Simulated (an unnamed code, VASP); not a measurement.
# One calculation of CaF2, two programs

INCAR

```
SYSTEM = CaF2
  ALGO = Normal
  EDIFF = 1E-6
  ENCUT = 600
  GGA = PE
  GGA_COMPAT = .FALSE.
  ISIF = 2
  ISMEAR = 0
  LASPH = .TRUE.
  LCHARG = .FALSE.
  LREAL = .FALSE.
  LWAVE = .FALSE.
  NBANDS = 19
  NELM = 120
  PREC = Accurate
  SIGMA = 0.05
```

File KPOINTS:

```
k-points
0
G
  8 8 8
  0 0 0
```

File POSCAR:

```
CaF2
1.0
    0.0000000000      2.7552183365      2.7001139698
    2.7552183365      0.0000000000      2.7001139698
    2.7552183365      2.7552183365      0.0000000000
Ca F
1 2
Direct
    0.0000000000      0.0000000000      0.0000000000
    0.2500000000      0.2500000000      0.2500000000
    0.7500000000      0.7500000000      0.7500000000
```

Input for the unnamed code:

```yaml
crystal:
  lattice:
    - [0.0, 2.7552183365, 2.7001139698]
    - [2.7552183365, 0.0, 2.7001139698]
    - [2.7552183365, 2.7552183365, 0.0]
  atoms:
    - { symbol: Ca, position: [0.0, 0.0, 0.0] }
    - { symbol: F, position: [0.25, 0.25, 0.25] }
    - { symbol: F, position: [0.75, 0.75, 0.75] }
basis:
  ecutwfc: 420
kpoints:
  mp_grid: { grid: [8, 8, 8] }
hamiltonian:
  xc: pbe
scf:
  occupations: { method: gaussian, width: 0.05 }
output:
  forces: true
  stress: true
  eigenvalues: true
```

Change from the starting cell: strain -0.0200 x Voigt [0, 0, 1, 0, 0, 0], atoms carried along.

Alike in both runs: task single point; functional PBE; k mesh 8 × 8 × 8; occupations gaussian, width 0.05 eV; no spin polarisation.

```csv
,VASP,unnamed code
version,VASP 6.6.1,unnamed code
potentials or method,"VASP PAW PBE potentials, release 64 (Ca_sv, F), cutoff 600 eV","scalar-relativistic, plane waves, PAW"
valence electrons in the cell,24,24
```

|  | VASP | unnamed code | unnamed code less VASP |
| --- | --- | --- | --- |
| gap on the k mesh at the Fermi level (eV) | 7.16 | 7.18 | +0.021 |
| least direct gap on the mesh (eV) | 7.40 | 7.41 | +0.019 |
| pressure (GPa) | 1.9 | 1.7 | -0.22 |
| traceless stress, the component that is largest in VASP (GPa) | 1.56 | 1.57 | +0.015 |

Time and hardware:

- unnamed code: 2.1 s of wall time on 1 thread of an AMD EPYC 7R43 (Zen 3), started by `dft run input.yaml --threads 1 --pin off --max-ram 2560MiB --backend cpu --events-out ev --progress --plain --runs-dir out`.

Each time is that of a single run on a shared host, so it is rough. A run may also have computed things that aren't shown. The unnamed code was a development build. These times show the scale of the cost.
